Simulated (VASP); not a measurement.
# Ir (Immm) in VASP: single point with LDA

Aim: the single point of Ir with LDA.

Everything below comes from runs of VASP 6.6.1. Logs are shortened: lines on timing, memory, paths and dates and some standing lists are left out, and cuts for length are marked.

## (1) The cell of the first run

It takes space group Immm (No. 71, orthorhombic). The conventional cell has a = 2.621 Å, b = 2.769 Å, c = 3.811 Å, α = 90.00°, β = 90.00°, γ = 90.00°. Within 3.5 Å of Ir (site symmetry mmm) lie 12 Ir at 2.62 to 2.77 Å.

## (2) Single point, LDA (engineering shear strain xz -0.0550, engineering shear strain yz +0.0000)

INCAR reads:

```
PREC = Accurate ; ENCUT = 560
EDIFF = 1E-6 ; ISMEAR = 0
SIGMA = 0.15 ; LREAL = False
LASPH = True ; NELM = 120
ALGO = Normal ; ISIF = 2
LWAVE = False ; LCHARG = False
NBANDS = 14 ; GGA_COMPAT = False
```

KPOINTS reads:

```
Automatic mesh
0
Gamma
  20 20 20
```

POSCAR reads:

```
Ir
1.0
   -0.0523986665      1.9054060557      1.9054060557
    1.8530073892      0.0000000000      1.8530073892
    1.9054060557      1.9054060557     -0.0523986665
Ir
1
Direct
    0.0000000000      0.0000000000      0.0000000000
```

Potentials or basis: VASP PAW LDA potentials, release 64 (Ir_sv_GW).

On the command line:

```
> cat potpaw_LDA.64/Ir_sv_GW/POTCAR > POTCAR
> mpirun -np 1 vasp_std > vasp.out
```

OUTCAR:

```text
PREC = Accurate
   ENCUT = 560
   EDIFF = 1E-6
   ISMEAR = 0
   LREAL = False
   LASPH = True
   NELM = 120
   ISIF = 2

 ion  position               nearest neighbor table
   1  0.000  0.000  0.000-

  LATTYP: Found a body centered orthorhombic cell.
 ALAT       =     2.6205481810
 B/A-ratio  =     1.0565552699
 C/A-ratio  =     1.4542041772

  Lattice vectors:

 A1 = (   1.9054060557,  -1.9054060557,  -0.0523986665)
 A2 = (  -1.9054060557,  -1.9054060557,   0.0523986665)
 A3 = (   0.0523986665,   1.9054060557,  -1.9054060557)

Analysis of symmetry for initial positions (statically):
=====================================================================
 Subroutine PRICEL returns:
 Original cell was already a primitive cell.

 Routine SETGRP: Setting up the symmetry group for a
 body centered orthorhombic supercell.

 Subroutine GETGRP returns: Found  8 space group operations
 (whereof  8 operations were pure point group operations)
 out of a pool of  8 trial point group operations.

The static configuration has the point symmetry D_2h.

Analysis of symmetry for dynamics (positions and initial velocities):
=====================================================================
 Subroutine PRICEL returns:
 Original cell was already a primitive cell.

 Routine SETGRP: Setting up the symmetry group for a
 body centered orthorhombic supercell.

 Subroutine GETGRP returns: Found  8 space group operations
 (whereof  8 operations were pure point group operations)
 out of a pool of  8 trial point group operations.

The dynamic configuration has the point symmetry D_2h.

 Subroutine INISYM returns: Found  8 space group operations
 (whereof  8 operations are pure point group operations),
 and found     1 'primitive' translations

----------------------------------------------------------------------------------------

                                     Primitive cell

  volume of cell :      13.8250

  direct lattice vectors                    reciprocal lattice vectors
    -0.052398667  1.905406056  1.905406056    -0.255388086  0.262411258  0.255388086
     1.853007389  0.000000000  1.853007389     0.269831628 -0.262411258  0.269831628
     1.905406056  1.905406056 -0.052398667     0.255388086  0.262411258 -0.255388086

  length of vectors
     2.695160495  2.620548181  2.695160495     0.446436801  0.463117569  0.446436801

  position of ions in fractional coordinates (direct lattice)
     0.000000000  0.000000000  0.000000000

  ion indices of the primitive-cell ions
[... 83 lines left out ...]
   TEBEG  =    0.0;   TEEND  =   0.0 temperature during run
   PSTRESS=    0.0 pullay stress
   NELECT =      17.0000    total number of electrons
   NUPDOWN=      -1.0000    fix difference up-down
   EMIN   =  10.00;   EMAX   =-10.00  energy-range for DOS
   EFERMI =   0.00;   METHOD = LEGACY
   ISMEAR =     0;   SIGMA  =   0.15  broadening in eV -4-tet -1-fermi 0-gaus
   EFERMI_NEDOS =   21; number of points for ismear=-14 and -15
   IALGO  =     38    algorithm
   IMIX   =      4    mixing-type and parameters
     AMIX     =   0.40;   BMIX     =  1.00
     AMIX_MAG =   1.60;   BMIX_MAG =  1.00
  volume/ion in A,a.u.               =      13.82        93.30
  Fermi-wavevector in a.u.,A,eV,Ry     =   1.753893  3.314377 41.853439  3.076141
  Thomas-Fermi vector in A             =   2.823940
   LORBIT       =      0    0 simple, 1 ext, 2 COOP (PROOUT), +10 PAW based schemes
   GGA     = CA    functional components
   LHFCALC =     F    Hartree Fock is set to
   AEXX    =    0.0000 exact exchange contribution
   IVDW    =     0    specifies the selected vdW correction
   LEPSILON=     F    determine dielectric tensor
   LRPA    =     F    only Hartree local field effects (RPA)
 non-spin polarized calculation
 Gauss-broadening in eV      SIGMA  =   0.15
  energy-cutoff  :      560.00
  volume of cell :       13.82
 maximum number of plane-waves:       428
 NGX is ok and might be reduce to    24

 number of electron      17.0000000 magnetization

 Free energy of the ion-electron system (eV)
  ---------------------------------------------------
  ext. energy  EPLUGINS =         0.00000000
  ---------------------------------------------------
  free energy    TOTEN  =       -10.87336167 eV

  energy without entropy =      -10.86458388  energy(sigma->0) =      -10.86897277

 E-fermi :  13.0572     XC(G=0): -14.9296

 val. band max:       13.0554927957   @ k =   0.4500   0.0000   0.3500
 cond. band min:      13.0581749770   @ k =   0.4000   0.5000   0.1000
 fundamental gap:      0.0026821813
 Fermi energy:        13.0572429298

 k-point     1 :       0.0000    0.0000    0.0000
  band No.  band energies     occupation
      1     -79.5004      2.00000
      2     -36.1656      2.00000
      3     -36.1394      2.00000
      4     -36.1030      2.00000
      5       1.7808      2.00000
      6       8.6333      2.00000
      7       8.9589      2.00000
      8       9.5275      2.00000
      9      11.9219      2.00000
     10      11.9414      2.00000
     11      26.6676      0.00000
     12      31.4746      0.00000
     13      32.3293      0.00000
     14      33.1930      0.00000
[... 377 lines left out ...]
      1     -79.4364      2.00000
      2     -36.9158      2.00000
      3     -36.2406      2.00000
      4     -36.2228      2.00000
      5       4.8019      2.00000
      6       8.7707      2.00000
      7       9.4517      2.00000
      8      10.7723      2.00000
      9      13.3101      0.01711
     10      14.3470      0.00000
     11      21.5289      0.00000
     12      27.1667      0.00000
     13      32.8619      0.00000
     14      33.8531      0.00000

 [... further k-points ...]

------------------------ aborting loop because EDIFF is reached ----------------------------------------

  FORCE on cell =-STRESS in cart. coord.  units (eV):
  Direction    XX          YY          ZZ          XY          YZ          ZX
  --------------------------------------------------------------------------------------
  -------------------------------------------------------------------------------------
  Total        0.1861320     -0.0291141      0.1861320      0.0000000      0.0000000      1.4456078
  in kB       21.5708623     -3.3740365     21.5708623      0.0000000      0.0000000    167.5316985
  external PRESSURE =      13.2558960 kB  Pullay stress =       0.0000000 kB

 VOLUME and BASIS-vectors are now :
 -----------------------------------------------------------------------------
  energy-cutoff  :      560.00
  volume of cell :       13.82
      direct lattice vectors                 reciprocal lattice vectors
    -0.052398667  1.905406056  1.905406056    -0.255388086  0.262411258  0.255388086
     1.853007389  0.000000000  1.853007389     0.269831628 -0.262411258  0.269831628
     1.905406056  1.905406056 -0.052398667     0.255388086  0.262411258 -0.255388086

 POSITION                                       TOTAL-FORCE (eV/Angst)
 -----------------------------------------------------------------------------------
      0.00000      0.00000      0.00000        -0.000000      0.000000     -0.000000
 -----------------------------------------------------------------------------------
    total drift:                                0.000000      0.000000      0.000000

  FREE ENERGIE OF THE ION-ELECTRON SYSTEM (eV)
  ---------------------------------------------------
  free  energy   TOTEN  =       -10.8733616711 eV

  energy  without entropy=      -10.8645838750  energy(sigma->0) =      -10.86897277
```

stdout:

```text
POSCAR found type information on POSCAR Ir
 POSCAR found :  1 types and       1 ions
 scaLAPACK will be used
 LDA part: xc-table for (Slater(with rela. corr.)+CA(PZ))
 , standard interpolation
 POSCAR, INCAR and KPOINTS ok, starting setup
 FFT: planning ... GRIDC
 FFT: planning ... GRID_SOFT
 FFT: planning ... GRID
 WAVECAR not read
 entering main loop
```

Wall time 1.7 min (1 thread of Intel Xeon Platinum 8488C (Sapphire Rapids), shared host); peak memory 0.36 GiB.

What came out:

```yaml
Free_energy: -10.8734 eV
Pressure: 1.3 GPa
Band_gap_on_the_k_mesh: zero (an odd number of electrons rules out a gap without spin polarisation)
```

Levels at points of the mesh, in eV from the Fermi level:
| k point | band 6 | band 7 | band 8 | band 9 | band 10 | band 11 |
| --- | --- | --- | --- | --- | --- | --- |
| (0.00, 0.00, 0.00) | -4.42 | -4.10 | -3.53 | -1.14 | -1.12 | 13.61 |
| (0.50, 0.00, 0.00) | -4.41 | -3.63 | -0.98 | 0.65 | 1.16 | 7.18 |
| (0.00, 0.50, 0.00) | -4.53 | -3.79 | -0.40 | 0.85 | 1.31 | 8.06 |
| (0.50, 0.50, 0.00) | -7.56 | 0.85 | 1.57 | 1.72 | 1.82 | 10.99 |
| (0.50, 0.00, 0.50) | -7.57 | 1.01 | 1.60 | 1.62 | 1.79 | 10.66 |

Caveat: the cell differs from its parent crystal (engineering shear strain xz -0.0550, engineering shear strain yz +0.0000); spin-orbit coupling is left out, which moves the levels of the heavy elements.
